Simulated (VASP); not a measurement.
# Co (P6_3/mmc) in VASP: further runs

The runs below take Co through relaxation of cell and atoms, single point, with r2SCAN.

All numbers are computed with VASP 6.6.1; they aren't measurements. Logs are shortened: lines on timing, memory, paths and dates and some standing lists are left out, and cuts for length are marked.

### Step 1. The cell of the first run

Symmetry: P6_3/mmc, No. 194, hexagonal system. The conventional cell has a = 2.507 Å, b = 2.507 Å, c = 4.069 Å, α = 90.00°, β = 90.00°, γ = 120.00°. Within 3.3 Å of Co (site symmetry -6m2) lie 12 Co at 2.50 to 2.51 Å.

### Step 2. Relaxation of cell and atoms, r2SCAN

Input file POSCAR:

```
Co
1.0
    2.5070990085      0.0000000000      0.0000000000
   -1.2535495042      2.1712114311      0.0000000000
    0.0000000000      0.0000000000      4.0686000000
Co
2
Direct
    0.3333333333      0.6666666667      0.2500000000
    0.6666666667      0.3333333333      0.7500000000
```

Input file INCAR.step1:

```
SYSTEM = Co
PREC = Accurate
ENCUT = 600
ISMEAR = -1
SIGMA = 0.1
LREAL = .FALSE.
LASPH = .TRUE.
NELM = 60
GGA = PE
ALGO = Normal
EDIFF = 1E-4
LWAVE = .TRUE.
LCHARG = .FALSE.
```

Input file INCAR.step2:

```
SYSTEM = Co
PREC = Accurate
ENCUT = 600
EDIFF = 1E-6
ISMEAR = -1
SIGMA = 0.1
LREAL = .FALSE.
LASPH = .TRUE.
NELM = 60
ALGO = Normal
ISIF = 3
LWAVE = .FALSE.
LCHARG = .FALSE.
METAGGA = R2SCAN
LMIXTAU = .TRUE.
IBRION = 2
NSW = 80
EDIFFG = -0.01
ISTART = 1
```

Input file KPOINTS:

```
Automatic mesh
0
G
  14 14 8
  0 0 0
```

Potentials or basis: VASP PAW PBE potentials, release 64 (Co).

Command:

```bash
> cat potpaw_PBE.64/Co/POTCAR > POTCAR
> cp INCAR.step1 INCAR
> mpirun -np 1 vasp_std > vasp.out
> cp INCAR.step2 INCAR
> mpirun -np 1 vasp_std > vasp.out
```

OUTCAR:

```text
SYSTEM = Co
   PREC = Accurate
   ENCUT = 600
   EDIFF = 1E-6
   ISMEAR = -1
   LREAL = .FALSE.
   LASPH = .TRUE.
   NELM = 60
   ISIF = 3
   METAGGA = R2SCAN
   IBRION = 2
   NSW = 80
   EDIFFG = -0.01
   ISTART = 1

 ion  position               nearest neighbor table
   1  0.333  0.667  0.250-   2 2.50   2 2.50   2 2.50   2 2.50   2 2.50   2 2.50
   2  0.667  0.333  0.750-   1 2.50   1 2.50   1 2.50   1 2.50   1 2.50   1 2.50

  LATTYP: Found a hexagonal cell.
 ALAT       =     2.5070990085
 C/A-ratio  =     1.6228318013

  Lattice vectors:

 A1 = (   2.5070990085,   0.0000000000,   0.0000000000)
 A2 = (  -1.2535495042,   2.1712114311,   0.0000000000)
 A3 = (   0.0000000000,   0.0000000000,   4.0686000000)

Analysis of symmetry for initial positions (statically):
=====================================================================
 Subroutine PRICEL returns:
 Original cell was already a primitive cell.

 Routine SETGRP: Setting up the symmetry group for a
 hexagonal supercell.

 Subroutine GETGRP returns: Found 24 space group operations
 (whereof 12 operations were pure point group operations)
 out of a pool of 24 trial point group operations.

The static configuration has the point symmetry D_3d.
 The point group associated with its full space group is D_6h.

Analysis of symmetry for dynamics (positions and initial velocities):
=====================================================================
 Subroutine PRICEL returns:
 Original cell was already a primitive cell.

 Routine SETGRP: Setting up the symmetry group for a
 hexagonal supercell.

 Subroutine GETGRP returns: Found 24 space group operations
 (whereof 12 operations were pure point group operations)
 out of a pool of 24 trial point group operations.

The dynamic configuration has the point symmetry D_3d.
 The point group associated with its full space group is D_6h.

 Subroutine INISYM returns: Found 24 space group operations
 (whereof 12 operations are pure point group operations),
 and found     1 'primitive' translations

----------------------------------------------------------------------------------------

                                     Primitive cell

  volume of cell :      22.1472

  direct lattice vectors                    reciprocal lattice vectors
     2.507099009  0.000000000  0.000000000     0.398867375  0.230286186  0.000000000
    -1.253549504  2.171211431  0.000000000     0.000000000  0.460572372  0.000000000
     0.000000000  0.000000000  4.068600000     0.000000000  0.000000000  0.245784791

  length of vectors
     2.507099009  2.507099008  4.068600000     0.460572372  0.460572372  0.245784791

  position of ions in fractional coordinates (direct lattice)
     0.333333333  0.666666667  0.250000000
     0.666666667  0.333333333  0.750000000

  ion indices of the primitive-cell ions
   primitive index   ion index
                 1           1
                 2           2

----------------------------------------------------------------------------------------

 KPOINTS: Automatic mesh

Automatic generation of k-mesh.
 Grid dimensions read from file:
 generate k-points for:   14   14    8

 Generating k-lattice:

  Cartesian coordinates                     Fractional coordinates (reciprocal lattice)
     0.028490527  0.016449013  0.000000000     0.071428571  0.000000000  0.000000000
     0.000000000  0.032898027  0.000000000     0.000000000  0.071428571  0.000000000
     0.000000000  0.000000000  0.030723099     0.000000000  0.000000000  0.125000000

  Length of vectors
     0.032898027  0.032898027  0.030723099

  Shift w.r.t. Gamma in fractional coordinates (k-lattice)
     0.000000000  0.000000000  0.000000000

 Subroutine IBZKPT returns following result:
 ===========================================

 Found    120 irreducible k-points:

 Following reciprocal coordinates:
            Coordinates               Weight
  0.000000  0.000000  0.000000      1.000000
  0.071429  0.000000  0.000000      6.000000
  0.142857  0.000000  0.000000      6.000000
  0.214286  0.000000  0.000000      6.000000
  0.285714  0.000000  0.000000      6.000000
  0.357143  0.000000  0.000000      6.000000
[... 16 lines left out ...]
  0.285714  0.285714  0.000000      6.000000
  0.357143  0.285714  0.000000      6.000000
 [... further k-points ...]
   k-points           NKPTS =    120   k-points in BZ     NKDIM =    120   number of bands    NBANDS=     13
   number of dos      NEDOS =    301   number of ions     NIONS =      2
   total plane-waves  NPLWV =  14400
   dimension x,y,z NGX =    20 NGY =   20 NGZ =   36
   dimension x,y,z NGXF=    40 NGYF=   40 NGZF=   72
   ions per type =               2
   NGX,Y,Z   is equivalent  to a cutoff of  13.26, 13.26, 14.71 a.u.
   NGXF,Y,Z  is equivalent  to a cutoff of  26.52, 26.52, 29.42 a.u.
 SYSTEM =  Co
   PREC   = accura    normal or accurate (medium, high low for compatibility)
   ISTART =      1    job   : 0-new  1-cont  2-samecut
   ICHARG =      0    charge: 1-file 2-atom 10-const
   ISPIN  =      1    spin polarized calculation?
   LNONCOLLINEAR =      F non collinear calculations
   LSORBIT =      F    spin-orbit coupling
   LASPH  =      T    aspherical Exc in radial PAW
   ENCUT  =  600.0 eV  44.10 Ry    6.64 a.u.   5.01  5.01  8.13*2*pi/ulx,y,z
   NELM   =     60;   NELMIN=  2; NELMDL=  0     # of ELM steps
   EDIFF  = 0.1E-05   stopping-criterion for ELM
   LREAL  =      F    real-space projection
   EDIFFG = -.1E-01   stopping-criterion for IOM
   NSW    =     80    number of steps for IOM
   IBRION =      2    ionic relax: 0-MD 1-quasi-New 2-CG
   NFREE  =      1    steps in history (QN), initial steepest desc. (CG)
   ISIF   =      3    stress and relaxation
   ISYM   =      2    0-nonsym 1-usesym 2-fastsym
   POTIM  = 0.5000    time-step for ionic-motion
   TEBEG  =    0.0;   TEEND  =   0.0 temperature during run
   PSTRESS=    0.0 pullay stress
   NELECT =      18.0000    total number of electrons
   NUPDOWN=      -1.0000    fix difference up-down
   EMIN   =  10.00;   EMAX   =-10.00  energy-range for DOS
   EFERMI =   0.00;   METHOD = LEGACY
   ISMEAR =    -1;   SIGMA  =   0.10  broadening in eV -4-tet -1-fermi 0-gaus
   EFERMI_NEDOS =   21; number of points for ismear=-14 and -15
   IALGO  =     38    algorithm
   IMIX   =      4    mixing-type and parameters
     AMIX     =   0.40;   BMIX     =  1.00
     AMIX_MAG =   1.60;   BMIX_MAG =  1.00
  volume/ion in A,a.u.               =      11.07        74.73
  Fermi-wavevector in a.u.,A,eV,Ry     =   1.527775  2.887077 31.757320  2.334097
  Thomas-Fermi vector in A             =   2.635625
   LORBIT       =      0    0 simple, 1 ext, 2 COOP (PROOUT), +10 PAW based schemes
   METAGGA = R2SCAN    functional components
   LHFCALC =     F    Hartree Fock is set to
   AEXX    =    0.0000 exact exchange contribution
   IVDW    =     0    specifies the selected vdW correction
   LEPSILON=     F    determine dielectric tensor
   LRPA    =     F    only Hartree local field effects (RPA)
 conjugate gradient relaxation of ions
 non-spin polarized calculation
  energy-cutoff  :      600.00
  volume of cell :       22.15
 maximum number of plane-waves:       764
 NGX is ok and might be reduce to    20
   NGX =  9   NGY =  9   NGZ = 17

--------------------------------------- Ionic step        1  -------------------------------------------

 number of electron      17.9999999 magnetization

 Free energy of the ion-electron system (eV)
  ---------------------------------------------------
  ext. energy  EPLUGINS =         0.00000000
  ---------------------------------------------------
  free energy    TOTEN  =       -25.32639607 eV

  energy without entropy =      -25.13305230  energy(sigma->0) =      -25.22972418

 E-fermi :   9.6564     XC(G=0): -14.4658

 val. band max:        9.6549783647   @ k =   0.2143   0.2143   0.3750
 cond. band min:       9.6613285208   @ k =   0.1429   0.0000   0.5000
 fundamental gap:      0.0063501560
 Fermi energy:         9.6564121020

 k-point     1 :       0.0000    0.0000    0.0000
  band No.  band energies     occupation
      1       0.5787      2.00000
      2       5.0248      2.00000
      3       7.8863      2.00000
      4       7.9296      2.00000
      5       7.9297      2.00000
      6       8.2553      2.00000
      7       8.2553      2.00000
      8       8.6270      1.99993
      9       8.6270      1.99993
     10       9.5574      1.45813
     11       9.7559      0.54006
     12       9.7559      0.54003
     13      16.6286      0.00000
[... 353 lines left out ...]
 k-point    24 :       0.3571    0.2857    0.0000
  band No.  band energies     occupation
      1       6.0443      2.00000
      2       6.2070      2.00000
      3       6.3187      2.00000
      4       6.6087      2.00000
      5       7.5337      2.00000
      6       7.6364      2.00000
      7       8.5456      1.99997
      8       9.5860      1.33802
      9       9.7475      0.57368
     10       9.7622      0.51526
     11      14.0934      0.00000
     12      15.0473      0.00000
     13      16.6791      0.00000

 [... further k-points ...]
[... 5 lines left out ...]
  --------------------------------------------------------------------------------------
  -------------------------------------------------------------------------------------
  Total       -3.0148043     -3.0148043     -3.2878993     -0.0000000      0.0000000      0.0000000
  in kB     -218.0977130   -218.0977130   -237.8540200     -0.0000000      0.0000000      0.0000000
  external PRESSURE =    -224.6831487 kB  Pullay stress =       0.0000000 kB
[... 237 lines left out ...]
  energy  without entropy=      -25.3256035937  energy(sigma->0) =      -25.41077078

--------------------------------------- Ionic step        8  -------------------------------------------

 number of electron      18.0000007 magnetization

 Free energy of the ion-electron system (eV)
  ---------------------------------------------------
  ext. energy  EPLUGINS =         0.00000000
  ---------------------------------------------------
  free energy    TOTEN  =       -25.49597792 eV

  energy without entropy =      -25.32579782  energy(sigma->0) =      -25.41088787

 E-fermi :  11.2663     XC(G=0): -15.1869

 val. band max:       11.2589629755   @ k =   0.2143   0.2143   0.3750
 cond. band min:      11.2675679055   @ k =   0.2857   0.2857   0.1250
 fundamental gap:      0.0086049299
 Fermi energy:        11.2662836274

 k-point     1 :       0.0000    0.0000    0.0000
  band No.  band energies     occupation
      1       1.4562      2.00000
      2       5.9833      2.00000
      3       9.2236      2.00000
      4       9.2342      2.00000
      5       9.2342      2.00000
      6       9.6297      2.00000
      7       9.6297      2.00000
      8      10.0264      1.99999
      9      10.0264      1.99999
     10      11.1095      1.65507
     11      11.3743      0.50681
     12      11.3743      0.50680
     13      19.2104      0.00000
[... 353 lines left out ...]
 k-point    24 :       0.3571    0.2857    0.0000
  band No.  band energies     occupation
      1       7.0101      2.00000
      2       7.2934      2.00000
      3       7.3838      2.00000
      4       7.7227      2.00000
      5       8.7797      2.00000
      6       8.9091      2.00000
      7       9.9797      1.99999
      8      11.1837      1.39076
      9      11.3688      0.52816
     10      11.4134      0.37341
     11      16.0554      0.00000
     12      17.2025      0.00000
     13      18.8741      0.00000

 [... further k-points ...]
[... 5 lines left out ...]
  --------------------------------------------------------------------------------------
  -------------------------------------------------------------------------------------
  Total        0.0037887      0.0037887      0.0174549      0.0000000      0.0000000     -0.0000000
  in kB        0.3040448      0.3040448      1.4007637      0.0000000      0.0000000     -0.0000000
  external PRESSURE =       0.6696177 kB  Pullay stress =       0.0000000 kB
[... 17 lines left out ...]
  FREE ENERGIE OF THE ION-ELECTRON SYSTEM (eV)
  ---------------------------------------------------
  free  energy   TOTEN  =       -25.4959779230 eV

  energy  without entropy=      -25.3257978209  energy(sigma->0) =      -25.41088787

 reached required accuracy - stopping structural energy minimisation
```

Run time: 13 min. Hardware: 1 thread of Intel Xeon 6975P-C, shared host; peak memory 0.19 GiB.

What came out:

```
Free energy                            : -25.4960 eV
Relaxed volume                         : 9.98 Å³/atom
Relaxed cell                           : a = 2.428 Å, b = 2.428 Å, c = 3.912 Å, α = 90.00°, β = 90.00°, γ = 120.00°
Space group after relaxing (to 0.05 Å) : P6_3/mmc (No. 194)
Energy gained by relaxing              : 84.8 meV/atom
Ionic steps                            : 8
Pressure after relaxing                : 0.1 GPa
Band gap on the k mesh                 : zero (band 9 reaches 11.66 eV, above the bottom of band 10 at 9.97 eV)
```

The path:
```
step  energy change (eV)  largest force (eV/Å)  pressure (GPa)  volume (Å³)
   1              0.0000                0.0000          -22.47        22.15
   2              0.1628                0.0000           49.59        17.53
   3             -0.1692                0.0000           -0.85        20.03
   4             -0.1694                0.0000           -0.14        19.98
   5             -0.1694                0.0000            0.45        19.94
   6             -0.1695                0.0000           -0.54        20.01
   7             -0.1695                0.0000           -0.25        19.99
   8             -0.1696                0.0000            0.07        19.96
```

Final structure:
```
Co
1.0
     2.42763    0.00000    0.00000
    -1.21381    2.10239    0.00000
     0.00000    0.00000    3.91173
Co
2
Cartesian
  0.0000 1.4016 0.9779
  1.2138 0.7008 2.9338
```

Levels at points of the mesh, in eV from the Fermi level:
```tsv
k point	band 7	band 8	band 9	band 10	band 11	band 12
(0.00, 0.00, 0.00)	-1.64	-1.24	-1.24	-0.16	0.11	0.11
(0.50, 0.00, 0.00)	-1.58	0.27	0.39	0.46	2.10	4.33
(0.00, 0.00, 0.50)	-2.12	-2.12	-0.26	-0.26	-0.26	-0.26
(0.50, 0.00, 0.50)	-0.40	-0.40	0.39	0.39	2.02	2.02
```

Caveat: the PAW data sets were made with another functional, which shifts forces and pressure a little; the run has no spin polarisation. Spin polarisation is off, so any magnetic state and its effect on volume and gap are missing.

### Step 3. Single point, r2SCAN, collinear spin, ferromagnetic start

This run uses another cell than the first one, of 10.65 Å³/atom, 0.962 times its volume.

Input file POSCAR:

```
Co
1.0
    2.4715232260      0.0000000000      0.0000000000
   -1.2357616130      2.1404018997      0.0000000000
    0.0000000000      0.0000000000      4.0271144694
Co
2
Direct
    0.3333333333      0.6666666667      0.2500000000
    0.6666666667      0.3333333333      0.7500000000
```

Input file INCAR.step1:

```
SYSTEM = Co
ALGO     = Normal         ! electronic algorithm
EDIFF    = 1E-4           ! SCF threshold, eV
ENCUT    = 520            ! plane-wave cutoff, eV
GGA      = PE             ! functional
ISMEAR   = -1             ! smearing method
ISPIN    = 2              ! spin polarisation
LASPH    = .True.         ! aspherical terms in the spheres
LCHARG   = .False.        ! write CHGCAR
LMAXMIX  = 4              ! l up to which the mixer works
LREAL    = .False.        ! projectors in reciprocal space
LWAVE    = .True.         ! write WAVECAR
MAGMOM   = 1.7 1.7        ! initial moments
NBANDS   = 20             ! bands
NELM     = 150            ! most SCF steps
PREC     = Accurate       ! precision mode
SIGMA    = 0.05           ! smearing width, eV
```

Input file INCAR.step2:

```
SYSTEM = Co
ALGO     = Normal         ! electronic algorithm
EDIFF    = 1E-6           ! SCF threshold, eV
ENCUT    = 520            ! plane-wave cutoff, eV
ISIF     = 2              ! what is computed and relaxed
ISMEAR   = -1             ! smearing method
ISPIN    = 2              ! spin polarisation
ISTART   = 1            
LASPH    = .True.         ! aspherical terms in the spheres
LCHARG   = .False.        ! write CHGCAR
LMAXMIX  = 4              ! l up to which the mixer works
LMIXTAU  = .True.       
LORBIT   = 11             ! projections on sites
LREAL    = .False.        ! projectors in reciprocal space
LWAVE    = .False.        ! write WAVECAR
MAGMOM   = 1.7 1.7        ! initial moments
METAGGA  = R2SCAN         ! meta-GGA
NBANDS   = 20             ! bands
NELM     = 150            ! most SCF steps
PREC     = Accurate       ! precision mode
SIGMA    = 0.05           ! smearing width, eV
```

Input file KPOINTS:

```
k-points
0
Gamma
  14 14 8
  0 0 0
```

Potentials or basis: VASP PAW PBE potentials, release 64 (Co).

Command:

```bash
> cat potpaw_PBE.64/Co/POTCAR > POTCAR
> cp INCAR.step1 INCAR
> mpirun -np 1 vasp_std > vasp.out
> cp INCAR.step2 INCAR
> mpirun -np 1 vasp_std > vasp.out
```

Run time: 4.9 min. Hardware: 1 thread of Intel Xeon Platinum 8259CL at 2.50GHz (Skylake/Cascade Lake), shared host; peak memory 0.19 GiB.

It converged, with:

```yaml
Free_energy: -26.4238 eV
Pressure: -0.1 GPa
Net_moment: 3.55 μB per cell
Site_moments: Co +1.83 μB
Valence_electrons_inside_the_program's_atomic_spheres: Co 8.33
```

Stress tensor (GPa, compression positive):
```
 0.02  0.00  0.00
 0.00  0.02  0.00
 0.00  0.00 -0.20
```

Levels at points of the mesh, in eV from the Fermi level:
Spin up:
```csv
k point,band 8,band 9,band 10,band 11,band 12,band 13,band 14,band 15
"(0.00, 0.00, 0.00)",-2.73,-2.73,-1.64,-1.64,-0.33,6.22,22.95,25.75
"(0.50, 0.00, 0.00)",-1.45,-1.43,-1.31,0.94,3.15,9.87,10.65,12.86
"(0.00, 0.00, 0.50)",-3.45,-1.96,-1.96,-1.96,-1.96,15.29,15.29,23.73
"(0.50, 0.00, 0.50)",-1.77,-1.37,-1.37,1.46,1.46,7.30,7.30,19.17
```
Spin down:
```csv
k point,band 4,band 5,band 6,band 7,band 8,band 9,band 10,band 11
"(0.00, 0.00, 0.00)",-0.89,-0.89,-0.84,-0.50,-0.50,0.04,0.04,1.32
"(0.50, 0.00, 0.00)",-2.32,-1.07,-0.99,-0.63,1.44,1.59,1.61,2.67
"(0.00, 0.00, 0.50)",-1.69,-0.94,-0.94,-0.94,-0.94,0.96,0.96,0.96
"(0.50, 0.00, 0.50)",-2.57,0.04,0.04,0.13,0.13,1.55,1.55,2.22
```

Caveat: the PAW data sets were made with another functional, which shifts forces and pressure a little.
